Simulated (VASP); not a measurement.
# InP (F-43m) in VASP: a series of runs

Runs on InP. Level: LDA. Tasks: single point, relaxation of cell and atoms.

Everything below comes from runs of VASP 6.6.1. Logs are shortened: lines on timing, memory, paths and dates and some standing lists are left out, and cuts for length are marked.

### 1 The cell of the first run

It takes space group F-43m (No. 216, cubic). The conventional cell has a = 5.828 Å, b = 5.828 Å, c = 5.828 Å, α = 90.00°, β = 90.00°, γ = 90.00°. Within 3.3 Å of In (site symmetry -43m) lie 4 P at 2.52 Å. P (site symmetry -43m) has 4 In at 2.52 Å within 3.3 Å.

### 2 Single point, LDA

INCAR

```
ALGO = Normal
EDIFF = 1E-6
ENCUT = 500
GGA_COMPAT = False
ISIF = 2
ISMEAR = 0
LASPH = True
LCHARG = False
LREAL = False
LWAVE = False
NBANDS = 16
NELM = 120
PREC = Accurate
SIGMA = 0.02
```

KPOINTS

```
k-points
0
Gamma
  10 10 10
```

POSCAR

```
InP
1.0
    0.0000000000      2.9140195915      2.9140195915
    2.9140195915      0.0000000000      2.9140195915
    2.9140195915      2.9140195915      0.0000000000
In P
1 1
Direct
    0.0000000000      0.0000000000      0.0000000000
    0.7500000000      0.7500000000      0.7500000000
```

Potentials or basis: VASP PAW LDA potentials, release 64 (In_d, P).

Run with:

```bash
$ cat potpaw_LDA.64/In_d/POTCAR potpaw_LDA.64/P/POTCAR > POTCAR
$ mpirun -np 1 vasp_std > vasp.out
```

OUTCAR:

```text
EDIFF = 1E-6
   ENCUT = 500
   ISIF = 2
   ISMEAR = 0
   LASPH = True
   LREAL = False
   NELM = 120
   PREC = Accurate

 ion  position               nearest neighbor table
   1  0.000  0.000  0.000-   2 2.52   2 2.52   2 2.52   2 2.52
   2  0.750  0.750  0.750-   1 2.52   1 2.52   1 2.52   1 2.52

  LATTYP: Found a face centered cubic cell.
 ALAT       =     5.8280391830

  Lattice vectors:

 A1 = (   0.0000000000,   2.9140195915,   2.9140195915)
 A2 = (   2.9140195915,   0.0000000000,   2.9140195915)
 A3 = (   2.9140195915,   2.9140195915,   0.0000000000)

Analysis of symmetry for initial positions (statically):
=====================================================================
 Subroutine PRICEL returns:
 Original cell was already a primitive cell.

 Routine SETGRP: Setting up the symmetry group for a
 face centered cubic supercell.

 Subroutine GETGRP returns: Found 24 space group operations
 (whereof 24 operations were pure point group operations)
 out of a pool of 48 trial point group operations.

The static configuration has the point symmetry T_d .

Analysis of symmetry for dynamics (positions and initial velocities):
=====================================================================
 Subroutine PRICEL returns:
 Original cell was already a primitive cell.

 Routine SETGRP: Setting up the symmetry group for a
 face centered cubic supercell.

 Subroutine GETGRP returns: Found 24 space group operations
 (whereof 24 operations were pure point group operations)
 out of a pool of 48 trial point group operations.

The dynamic configuration has the point symmetry T_d .

 Subroutine INISYM returns: Found 24 space group operations
 (whereof 24 operations are pure point group operations),
 and found     1 'primitive' translations

----------------------------------------------------------------------------------------

                                     Primitive cell

  volume of cell :      49.4889

  direct lattice vectors                    reciprocal lattice vectors
     0.000000000  2.914019591  2.914019591    -0.171584296  0.171584296  0.171584296
     2.914019591  0.000000000  2.914019591     0.171584296 -0.171584296  0.171584296
     2.914019591  2.914019591  0.000000000     0.171584296  0.171584296 -0.171584296

  length of vectors
     4.121046027  4.121046027  4.121046027     0.297192718  0.297192718  0.297192718

  position of ions in fractional coordinates (direct lattice)
     0.000000000  0.000000000  0.000000000
     0.750000000  0.750000000  0.750000000

  ion indices of the primitive-cell ions
   primitive index   ion index
                 1           1
                 2           2

----------------------------------------------------------------------------------------

 KPOINTS: k-points

Automatic generation of k-mesh.
 Grid dimensions read from file:
 generate k-points for:   10   10   10

 Generating k-lattice:

  Cartesian coordinates                     Fractional coordinates (reciprocal lattice)
    -0.017158430  0.017158430  0.017158430     0.100000000  0.000000000  0.000000000
     0.017158430 -0.017158430  0.017158430     0.000000000  0.100000000  0.000000000
     0.017158430  0.017158430 -0.017158430     0.000000000  0.000000000  0.100000000

  Length of vectors
     0.029719272  0.029719272  0.029719272

  Shift w.r.t. Gamma in fractional coordinates (k-lattice)
     0.000000000  0.000000000  0.000000000

 Subroutine IBZKPT returns following result:
 ===========================================

 Found     47 irreducible k-points:

 Following reciprocal coordinates:
            Coordinates               Weight
  0.000000  0.000000  0.000000      1.000000
  0.100000  0.000000  0.000000      8.000000
  0.200000  0.000000  0.000000      8.000000
  0.300000  0.000000  0.000000      8.000000
  0.400000  0.000000  0.000000      8.000000
  0.500000  0.000000  0.000000      4.000000
[... 16 lines left out ...]
  0.300000  0.300000  0.000000      6.000000
  0.400000  0.300000  0.000000     24.000000
 [... further k-points ...]
   k-points           NKPTS =     47   k-points in BZ     NKDIM =     47   number of bands    NBANDS=     16
   number of dos      NEDOS =    301   number of ions     NIONS =      2
   total plane-waves  NPLWV =  27000
   dimension x,y,z NGX =    30 NGY =   30 NGZ =   30
   dimension x,y,z NGXF=    60 NGYF=   60 NGZF=   60
   ions per type =               1   1
   NGX,Y,Z   is equivalent  to a cutoff of  12.10, 12.10, 12.10 a.u.
   NGXF,Y,Z  is equivalent  to a cutoff of  24.20, 24.20, 24.20 a.u.
 SYSTEM =  unknown system
   PREC   = accura    normal or accurate (medium, high low for compatibility)
   ISTART =      0    job   : 0-new  1-cont  2-samecut
   ICHARG =      2    charge: 1-file 2-atom 10-const
   ISPIN  =      1    spin polarized calculation?
   LNONCOLLINEAR =      F non collinear calculations
   LSORBIT =      F    spin-orbit coupling
   LASPH  =      T    aspherical Exc in radial PAW
   ENCUT  =  500.0 eV  36.75 Ry    6.06 a.u.   7.51  7.51  7.51*2*pi/ulx,y,z
   NELM   =    120;   NELMIN=  2; NELMDL= -5     # of ELM steps
   EDIFF  = 0.1E-05   stopping-criterion for ELM
   LREAL  =      F    real-space projection
[... 7 lines left out ...]
   TEBEG  =    0.0;   TEEND  =   0.0 temperature during run
   PSTRESS=    0.0 pullay stress
   NELECT =      18.0000    total number of electrons
   NUPDOWN=      -1.0000    fix difference up-down
   EMIN   =  10.00;   EMAX   =-10.00  energy-range for DOS
   EFERMI =   0.00;   METHOD = LEGACY
   ISMEAR =     0;   SIGMA  =   0.02  broadening in eV -4-tet -1-fermi 0-gaus
   EFERMI_NEDOS =   21; number of points for ismear=-14 and -15
   IALGO  =     38    algorithm
   IMIX   =      4    mixing-type and parameters
     AMIX     =   0.40;   BMIX     =  1.00
     AMIX_MAG =   1.60;   BMIX_MAG =  1.00
  volume/ion in A,a.u.               =      24.74       166.98
  Fermi-wavevector in a.u.,A,eV,Ry     =   1.168593  2.208320 18.580240  1.365609
  Thomas-Fermi vector in A             =   2.305077
   LORBIT       =      0    0 simple, 1 ext, 2 COOP (PROOUT), +10 PAW based schemes
   GGA     = CA    functional components
   LHFCALC =     F    Hartree Fock is set to
   AEXX    =    0.0000 exact exchange contribution
   IVDW    =     0    specifies the selected vdW correction
   LEPSILON=     F    determine dielectric tensor
   LRPA    =     F    only Hartree local field effects (RPA)
 non-spin polarized calculation
 Gauss-broadening in eV      SIGMA  =   0.02
  energy-cutoff  :      500.00
  volume of cell :       49.49
 maximum number of plane-waves:      1279
   NGX = 15   NGY = 15   NGZ = 15

 number of electron      18.0000011 magnetization

 Free energy of the ion-electron system (eV)
  ---------------------------------------------------
  ext. energy  EPLUGINS =         0.00000000
  ---------------------------------------------------
  free energy    TOTEN  =        -9.67416471 eV

  energy without entropy =       -9.67416471  energy(sigma->0) =       -9.67416471

 E-fermi :   5.2975     XC(G=0):  -9.6841

 val. band max:        5.1967282438   @ k =   0.0000   0.0000   0.0000
 cond. band min:       5.7994515706   @ k =   0.0000   0.0000   0.0000
 fundamental gap:      0.6027233268
 Fermi energy:         5.2975341168

 k-point     1 :       0.0000    0.0000    0.0000
  band No.  band energies     occupation
      1      -9.0259      2.00000
      2      -9.0259      2.00000
      3      -9.0259      2.00000
      4      -8.8621      2.00000
      5      -8.8621      2.00000
      6      -6.4663      2.00000
[... 8 lines left out ...]
     15      14.6752      0.00000
     16      14.6752      0.00000

 k-point     2 :       0.1000    0.0000    0.0000
  band No.  band energies     occupation
      1      -9.0393      2.00000
      2      -9.0206      2.00000
      3      -9.0206      2.00000
      4      -8.8622      2.00000
      5      -8.8622      2.00000
      6      -6.3473      2.00000
[... 8 lines left out ...]
     15      14.1385      0.00000
     16      14.1459      0.00000

 k-point     3 :       0.2000    0.0000    0.0000
  band No.  band energies     occupation
      1      -9.0729      2.00000
      2      -9.0078      2.00000
      3      -9.0078      2.00000
      4      -8.8611      2.00000
      5      -8.8611      2.00000
      6      -6.0049      2.00000
[... 8 lines left out ...]
     15      13.6971      0.00000
     16      14.3756      0.00000

 k-point     4 :       0.3000    0.0000    0.0000
  band No.  band energies     occupation
      1      -9.1120      2.00000
      2      -8.9947      2.00000
      3      -8.9947      2.00000
      4      -8.8570      2.00000
      5      -8.8570      2.00000
      6      -5.4898      2.00000
[... 8 lines left out ...]
     15      13.9894      0.00000
     16      13.9894      0.00000

 k-point     5 :       0.4000    0.0000    0.0000
  band No.  band energies     occupation
      1      -9.1421      2.00000
      2      -8.9866      2.00000
      3      -8.9866      2.00000
      4      -8.8508      2.00000
      5      -8.8508      2.00000
      6      -4.9338      2.00000
[... 8 lines left out ...]
     15      14.9716      0.00000
     16      14.9716      0.00000

 k-point     6 :       0.5000    0.0000    0.0000
  band No.  band energies     occupation
      1      -9.1532      2.00000
      2      -8.9842      2.00000
      3      -8.9842      2.00000
      4      -8.8478      2.00000
      5      -8.8478      2.00000
      6      -4.6561      2.00000
[... 8 lines left out ...]
     15      15.8395      0.00000
     16      15.8395      0.00000

 k-point     7 :       0.1000    0.1000    0.0000
  band No.  band energies     occupation
      1      -9.0492      2.00000
      2      -9.0156      2.00000
      3      -9.0156      2.00000
      4      -8.8664      2.00000
      5      -8.8585      2.00000
      6      -6.3080      2.00000
[... 8 lines left out ...]
     15      14.4024      0.00000
     16      14.7654      0.00000

 k-point     8 :       0.2000    0.1000    0.0000
  band No.  band energies     occupation
      1      -9.0769      2.00000
      2      -9.0050      2.00000
      3      -9.0026      2.00000
      4      -8.8700      2.00000
      5      -8.8550      2.00000
      6      -6.0406      2.00000
[... 8 lines left out ...]
     15      14.5270      0.00000
     16      15.1768      0.00000

 k-point     9 :       0.3000    0.1000    0.0000
  band No.  band energies     occupation
      1      -9.1107      2.00000
      2      -8.9938      2.00000
      3      -8.9885      2.00000
      4      -8.8697      2.00000
      5      -8.8506      2.00000
      6      -5.5806      2.00000
[... 8 lines left out ...]
     15      14.6145      0.00000
     16      14.8624      0.00000
[... 172 lines left out ...]
 k-point    19 :       0.5000    0.2000    0.0000
  band No.  band energies     occupation
      1      -9.1661      2.00000
      2      -8.9703      2.00000
      3      -8.9574      2.00000
      4      -8.8741      2.00000
      5      -8.8425      2.00000
      6      -4.4832      2.00000
[... 8 lines left out ...]
     15      15.9243      0.00000
     16      16.4863      0.00000

 k-point    20 :      -0.4000    0.2000    0.0000
  band No.  band energies     occupation
      1      -9.1628      2.00000
      2      -8.9737      2.00000
      3      -8.9603      2.00000
      4      -8.8637      2.00000
      5      -8.8513      2.00000
      6      -4.4019      2.00000
[... 8 lines left out ...]
     15      14.6449      0.00000
     16      16.2503      0.00000

 k-point    21 :      -0.3000    0.2000    0.0000
  band No.  band energies     occupation
      1      -9.1470      2.00000
      2      -8.9780      2.00000
      3      -8.9700      2.00000
      4      -8.8621      2.00000
      5      -8.8562      2.00000
      6      -4.7894      2.00000
[... 8 lines left out ...]
     15      15.3754      0.00000
     16      16.5814      0.00000

 k-point    22 :      -0.2000    0.2000    0.0000
  band No.  band energies     occupation
      1      -9.1225      2.00000
      2      -8.9858      2.00000
      3      -8.9845      2.00000
      4      -8.8676      2.00000
      5      -8.8535      2.00000
      6      -5.3162      2.00000
[... 8 lines left out ...]
     15      15.4037      0.00000
     16      16.4372      0.00000

 k-point    23 :       0.3000    0.3000    0.0000
  band No.  band energies     occupation
      1      -9.1635      2.00000
      2      -8.9536      2.00000
      3      -8.9536      2.00000
      4      -8.8973      2.00000
      5      -8.8374      2.00000
      6      -5.1668      2.00000
[... 8 lines left out ...]
     15      15.4107      0.00000
     16      18.0296      0.00000

 k-point    24 :       0.4000    0.3000    0.0000
  band No.  band energies     occupation
      1      -9.1840      2.00000
      2      -8.9439      2.00000
      3      -8.9401      2.00000
      4      -8.9012      2.00000
      5      -8.8334      2.00000
      6      -4.7259      2.00000
[... 8 lines left out ...]
     15      15.8314      0.00000
     16      17.8974      0.00000

 [... further k-points ...]
[... 5 lines left out ...]
  --------------------------------------------------------------------------------------
  -------------------------------------------------------------------------------------
  Total       -0.0076074     -0.0076074     -0.0076074      0.0000000      0.0000000     -0.0000000
  in kB       -0.2462858     -0.2462858     -0.2462858      0.0000000      0.0000000     -0.0000000
  external PRESSURE =      -0.2462858 kB  Pullay stress =       0.0000000 kB

 VOLUME and BASIS-vectors are now :
 -----------------------------------------------------------------------------
  energy-cutoff  :      500.00
  volume of cell :       49.49
      direct lattice vectors                 reciprocal lattice vectors
     0.000000000  2.914019591  2.914019591    -0.171584296  0.171584296  0.171584296
     2.914019591  0.000000000  2.914019591     0.171584296 -0.171584296  0.171584296
     2.914019591  2.914019591  0.000000000     0.171584296  0.171584296 -0.171584296

 POSITION                                       TOTAL-FORCE (eV/Angst)
 -----------------------------------------------------------------------------------
      0.00000      0.00000      0.00000         0.000000     -0.000000     -0.000000
      4.37103      4.37103      4.37103        -0.000000      0.000000      0.000000
 -----------------------------------------------------------------------------------
    total drift:                                0.000000      0.000000      0.000000

  FREE ENERGIE OF THE ION-ELECTRON SYSTEM (eV)
  ---------------------------------------------------
  free  energy   TOTEN  =        -9.6741647112 eV

  energy  without entropy=       -9.6741647112  energy(sigma->0) =       -9.67416471
```

Wall time 16 s (1 thread of Intel Xeon 6975P-C (Granite Rapids), shared host); peak memory 0.16 GiB.

What came out:

```yaml
Free_energy: -9.6742 eV
Pressure: 0.0 GPa
Band_gap_on_the_k_mesh: 0.60 eV, direct
```

Caveat: spin-orbit coupling is left out, which moves the levels of the heavy elements. A hybrid or GW would open this gap; LDA tends to underestimate it.

### 3 Single point, LDA

INCAR

```
  PREC = Accurate
  ENCUT = 500
  EDIFF = 1E-6
  ISMEAR = 0
  SIGMA = 0.02
  LREAL = False
  LASPH = True
  NELM = 120
  ALGO = Normal
  ISIF = 2
  LWAVE = False
  LCHARG = False
  NBANDS = 16
  GGA_COMPAT = False
```

KPOINTS

```
Automatic mesh
0
Gamma
  10 10 10
```

POSCAR

```
InP
1.0
    0.0000000000      2.9140170964      2.9140170964
    2.9140170964      0.0000000000      2.9140170964
    2.9140170964      2.9140170964      0.0000000000
In P
1 1
Direct
    0.0000000000      0.0000000000      0.0000000000
    0.7500000000      0.7500000000      0.7500000000
```

Potentials or basis: VASP PAW LDA potentials, release 64 (In_d, P).

Run with:

```bash
$ cat potpaw_LDA.64/In_d/POTCAR potpaw_LDA.64/P/POTCAR > POTCAR
$ mpirun -np 1 vasp_std > vasp.out
```

It took 14 s on 1 thread of Intel Xeon 6975P-C (Granite Rapids), shared host; peak memory 0.16 GiB.

The run converged. Its results:

* Free energy: -9.6742 eV
* Pressure: 0.0 GPa
* Band gap on the k mesh: 0.60 eV, direct

Levels at points of the mesh, in eV from the valence-band top:
```csv
k point,band 7,band 8,band 9,band 10,band 11,band 12
"(0.00, 0.00, 0.00)",0.00,0.00,0.00,0.60,3.96,3.96
"(0.50, 0.00, 0.00)",-5.92,-1.02,-1.02,1.37,4.71,4.71
"(0.50, 0.50, 0.00)",-5.93,-2.42,-2.42,1.57,2.12,9.10
```

Caveat: spin-orbit coupling is left out, which moves the levels of the heavy elements. LDA gaps usually lie below the measured ones, often by a third to a half.

### 4 Single point, LDA

INCAR

```
  PREC = Accurate
  ENCUT = 500
  EDIFF = 1E-6
  ISMEAR = 0
  SIGMA = 0.01
  LREAL = False
  LASPH = True
  NELM = 120
  ALGO = Normal
  ISIF = 2
  LWAVE = False
  LCHARG = True
  LELF = True
  LVHAR = True
  NBANDS = 16
  GGA_COMPAT = False
```

KPOINTS

```
regular mesh
0
Gamma
  10 10 10
```

POSCAR

```
InP
1.0
    0.0000000000      2.9140195915      2.9140195915
    2.9140195915      0.0000000000      2.9140195915
    2.9140195915      2.9140195915      0.0000000000
In P
1 1
Direct
    0.0000000000      0.0000000000      0.0000000000
    0.7500000000      0.7500000000      0.7500000000
```

Run with:

```bash
$ cat potpaw_LDA.64/In_d/POTCAR potpaw_LDA.64/P/POTCAR > POTCAR
$ mpirun -np 1 vasp_std > vasp.out
```

Run time: 15 s. Hardware: 1 thread of Intel Xeon 6975P-C (Granite Rapids), shared host; peak memory 0.16 GiB.

The run converged. Its results:

```yaml
Free_energy: -9.6742 eV
Pressure: 0.0 GPa
Band_gap_on_the_k_mesh: 0.60 eV, direct
```

Levels at points of the mesh, in eV from the valence-band top:
```csv
k point,band 5,band 6,band 7,band 8,band 9,band 10,band 11,band 12,band 13,band 14
"(0.00, 0.00, 0.00)",-14.06,-11.66,0.00,0.00,0.00,0.60,3.96,3.96,3.96,8.37
"(0.50, 0.00, 0.00)",-14.04,-9.85,-5.92,-1.02,-1.02,1.37,4.71,4.71,6.93,9.31
"(0.50, 0.50, 0.00)",-14.02,-9.16,-5.93,-2.42,-2.42,1.57,2.12,9.10,9.54,9.54
```

Caveat: spin-orbit coupling is left out, which moves the levels of the heavy elements. Expect the measured gap to be larger: semilocal functionals such as LDA lack the derivative discontinuity.

(Continued in part 2 of 2.)
